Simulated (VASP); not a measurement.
# SnSeS in VASP: single point with PBE+D3(BJ)

Aim: the single point of SnSeS with PBE+D3(BJ).

All numbers are computed with VASP 6.6.1; they aren't measurements. Logs are shortened: lines on timing, memory, paths and dates and some standing lists are left out, and cuts for length are marked.

## (1) The cell of the first run

The cell holds a slab with vacuum, 3 atoms: a = 3.670 Å, b = 3.670 Å, c = 18.833 Å, α = 90.00°, β = 90.00°, γ = 120.00°.

## (2) Single point, PBE+D3(BJ)

File INCAR:

```
SYSTEM = SnSeS
PREC     = Accurate       ! precision mode
ENCUT    = 400            ! plane-wave cutoff, eV
EDIFF    = 1E-6           ! SCF threshold, eV
ISMEAR   = 0              ! smearing method
SIGMA    = 0.05           ! smearing width, eV
LREAL    = .FALSE.        ! projectors in reciprocal space
LASPH    = .TRUE.         ! aspherical terms in the spheres
NELM     = 120            ! most SCF steps
ALGO     = Normal         ! electronic algorithm
ISIF     = 2              ! what is computed and relaxed
LWAVE    = .FALSE.        ! write WAVECAR
LCHARG   = .FALSE.        ! write CHGCAR
LDIPOL   = .TRUE.       
IDIPOL   = 3            
DIPOL    = 0.5 0.5 0.302
GGA      = PE             ! functional
IVDW     = 12             ! dispersion correction
NBANDS   = 20             ! bands
GGA_COMPAT= .FALSE.      
NELMDL   = -8
```

File KPOINTS:

```
Automatic mesh
0
G
  9 9 1
  0 0 0
```

File POSCAR:

```
SnSeS
1.0
    3.6702597330      0.0000000000      0.0000000000
   -1.8351298665      3.1785381672      0.0000000000
    0.0000000000      0.0000000000     18.8330044579
Sn S Se
1 1 1
Direct
    0.0000000000      0.0000000000      0.3051437593
    0.3333333333      0.6666666667      0.3893698679
    0.3333333333      0.6666666667      0.2123930894
```

Potentials or basis: VASP PAW PBE potentials, release 64 (Sn_d, S, Se).

Command:

```bash
$ cat potpaw_PBE.64/Sn_d/POTCAR potpaw_PBE.64/S/POTCAR potpaw_PBE.64/Se/POTCAR > POTCAR
$ mpirun -np 1 vasp_std > vasp.out
```

OUTCAR:

```text
SYSTEM = SnSeS
   PREC = Accurate
   ENCUT = 400
   EDIFF = 1E-6
   ISMEAR = 0
   LREAL = .FALSE.
   LASPH = .TRUE.
   NELM = 120
   ISIF = 2
   GGA = PE
   IVDW = 12
   NELMDL = -8
 IVDW          = 12

 ion  position               nearest neighbor table
   1  0.000  0.000  0.305-   2 2.65   2 2.65   2 2.65   3 2.75   3 2.75   3 2.75
   2  0.333  0.667  0.389-   1 2.65   1 2.65   1 2.65
   3  0.333  0.667  0.212-   1 2.75   1 2.75   1 2.75

  LATTYP: Found a hexagonal cell.
 ALAT       =     3.6702597330
 C/A-ratio  =     5.1312456959

  Lattice vectors:

 A1 = (   3.6702597330,   0.0000000000,   0.0000000000)
 A2 = (  -1.8351298665,   3.1785381672,   0.0000000000)
 A3 = (   0.0000000000,   0.0000000000,  18.8330044579)

Analysis of symmetry for initial positions (statically):
=====================================================================
 Subroutine PRICEL returns:
 Original cell was already a primitive cell.

 Routine SETGRP: Setting up the symmetry group for a
 hexagonal supercell.

 Subroutine GETGRP returns: Found  6 space group operations
 (whereof  6 operations were pure point group operations)
 out of a pool of 24 trial point group operations.

The static configuration has the point symmetry C_3v.

Analysis of symmetry for dynamics (positions and initial velocities):
=====================================================================
 Subroutine PRICEL returns:
 Original cell was already a primitive cell.

 Routine SETGRP: Setting up the symmetry group for a
 hexagonal supercell.

 Subroutine GETGRP returns: Found  6 space group operations
 (whereof  6 operations were pure point group operations)
 out of a pool of 24 trial point group operations.

The dynamic configuration has the point symmetry C_3v.

 Subroutine INISYM returns: Found  6 space group operations
 (whereof  6 operations are pure point group operations),
 and found     1 'primitive' translations

----------------------------------------------------------------------------------------

                                     Primitive cell

  volume of cell :     219.7070

  direct lattice vectors                    reciprocal lattice vectors
     3.670259733  0.000000000  0.000000000     0.272460281  0.157305017  0.000000000
    -1.835129866  3.178538167  0.000000000     0.000000000  0.314610034  0.000000000
     0.000000000  0.000000000 18.833004458     0.000000000  0.000000000  0.053098272

  length of vectors
     3.670259733  3.670259733 18.833004458     0.314610034  0.314610034  0.053098272

  position of ions in fractional coordinates (direct lattice)
     0.000000000  0.000000000  0.305143759
[... 75 lines left out ...]
   POTIM  = 0.5000    time-step for ionic-motion
   TEBEG  =    0.0;   TEEND  =   0.0 temperature during run
   PSTRESS=    0.0 pullay stress
   NELECT =      26.0000    total number of electrons
   NUPDOWN=      -1.0000    fix difference up-down
   EMIN   =  10.00;   EMAX   =-10.00  energy-range for DOS
   EFERMI =   0.00;   METHOD = LEGACY
   ISMEAR =     0;   SIGMA  =   0.05  broadening in eV -4-tet -1-fermi 0-gaus
   EFERMI_NEDOS =   21; number of points for ismear=-14 and -15
   IALGO  =     38    algorithm
   IMIX   =      4    mixing-type and parameters
     AMIX     =   0.40;   BMIX     =  1.00
     AMIX_MAG =   1.60;   BMIX_MAG =  1.00
  volume/ion in A,a.u.               =      73.24       494.22
  Fermi-wavevector in a.u.,A,eV,Ry     =   0.803744  1.518857  8.789434  0.646005
  Thomas-Fermi vector in A             =   1.911670
   LORBIT       =      0    0 simple, 1 ext, 2 COOP (PROOUT), +10 PAW based schemes
   GGA     = PE    functional components
   LHFCALC =     F    Hartree Fock is set to
   AEXX    =    0.0000 exact exchange contribution
   IVDW    =    12    specifies the selected vdW correction
   LEPSILON=     F    determine dielectric tensor
   LRPA    =     F    only Hartree local field effects (RPA)
 non-spin polarized calculation
 Gauss-broadening in eV      SIGMA  =   0.05
  energy-cutoff  :      400.00
  volume of cell :      219.71
 maximum number of plane-waves:      4044
 NGX is ok and might be reduce to    24
   NGX = 11   NGY = 11   NGZ = 61

 dipolmoment           0.000000      0.000000     -0.001042 electrons x Angstroem

 number of electron      26.0000000 magnetization

 dipolmoment           0.000000      0.000000      0.021968 electrons x Angstroem

 Free energy of the ion-electron system (eV)
  ---------------------------------------------------
  ext. energy  EPLUGINS =         0.00000000
  ---------------------------------------------------
  free energy    TOTEN  =       -11.67646087 eV

  energy without entropy =      -11.67645007  energy(sigma->0) =      -11.67645547

 E-fermi :  -2.0542     XC(G=0):  -3.7432

 val. band max:       -2.1649349587   @ k =   0.0000   0.0000   0.0000
 cond. band min:      -1.9325826704   @ k =   0.4444   0.0000   0.0000
 fundamental gap:      0.2323522883
 Fermi energy:        -2.0542292166

 k-point     1 :       0.0000    0.0000    0.0000
  band No.  band energies     occupation
      1     -24.0332      2.00000
      2     -24.0332      2.00000
      3     -23.9439      2.00000
      4     -23.9322      2.00000
      5     -23.9322      2.00000
      6     -16.2705      2.00000
[... 265 lines left out ...]
     19       6.1947      0.00000
     20       6.2652      0.00000

------------------------ aborting loop because EDIFF is reached ----------------------------------------

 vacuum level on the upper side and lower side of the slab       (xc-potential included)         0.006        -0.315

 Edisp (eV)   -0.73482

 E8    (eV) :    -0.3313

  FORCE on cell =-STRESS in cart. coord.  units (eV):
  Direction    XX          YY          ZZ          XY          YZ          ZX
  --------------------------------------------------------------------------------------
  -------------------------------------------------------------------------------------
  Total      -0.01197    -0.01197    -0.01957    -0.00000    -0.00000     0.00000
  in kB      -0.08731    -0.08731    -0.14269    -0.00000    -0.00000     0.00000
  external pressure =       -0.11 kB  Pullay stress =        0.00 kB

 VOLUME and BASIS-vectors are now :
 -----------------------------------------------------------------------------
  energy-cutoff  :      400.00
  volume of cell :      219.71
      direct lattice vectors                 reciprocal lattice vectors
     3.670259733  0.000000000  0.000000000     0.272460281  0.157305017  0.000000000
    -1.835129866  3.178538167  0.000000000     0.000000000  0.314610034  0.000000000
     0.000000000  0.000000000 18.833004458     0.000000000  0.000000000  0.053098272

 POSITION                                       TOTAL-FORCE (eV/Angst)
 -----------------------------------------------------------------------------------
      0.00000      0.00000      5.74677         0.000000     -0.000000      0.008313
     -0.00000      2.11903      7.33300        -0.000000      0.000000     -0.000376
     -0.00000      2.11903      4.00000         0.000000      0.000000     -0.007937
 -----------------------------------------------------------------------------------
    total drift:                                0.000000     -0.000000     -0.001000

  FREE ENERGIE OF THE ION-ELECTRON SYSTEM (eV)
  ---------------------------------------------------
  free  energy   TOTEN  =       -12.4112796001 eV

  energy  without entropy=      -12.4112688095  energy(sigma->0) =      -12.41127420

 vacuum level on the upper side and lower side of the slab         3.600         3.275
```

stdout:

```text
POSCAR found type information on POSCAR SnS Se
 POSCAR found :  3 types and       3 ions
 scaLAPACK will be used
 LDA part: xc-table for (Slater+PW92), standard interpolation
 POSCAR, INCAR and KPOINTS ok, starting setup
 FFT: planning ... GRIDC
 FFT: planning ... GRID_SOFT
 FFT: planning ... GRID
 WAVECAR not read
 entering main loop
```

It took 24 s on 1 thread of Intel Xeon 6975P-C (Granite Rapids), shared host; peak memory 0.27 GiB.

What came out:

| Item | Value |
| --- | --- |
| Free energy | -12.4113 eV |
| Largest force | 0.008 eV/Å |
| Band gap on the k mesh | 0.23 eV (least direct gap 0.61 eV) |
| Dispersion energy per atom | -0.245 eV |

Forces on the atoms (eV/Å):
```
Sn   0.000  0.000  0.008
S    0.000  0.000  0.000
Se   0.000  0.000 -0.008
```

Caveat: semilocal functionals underestimate gaps, and a narrow one can read as zero; spin-orbit coupling is left out, which moves the levels of the heavy elements.
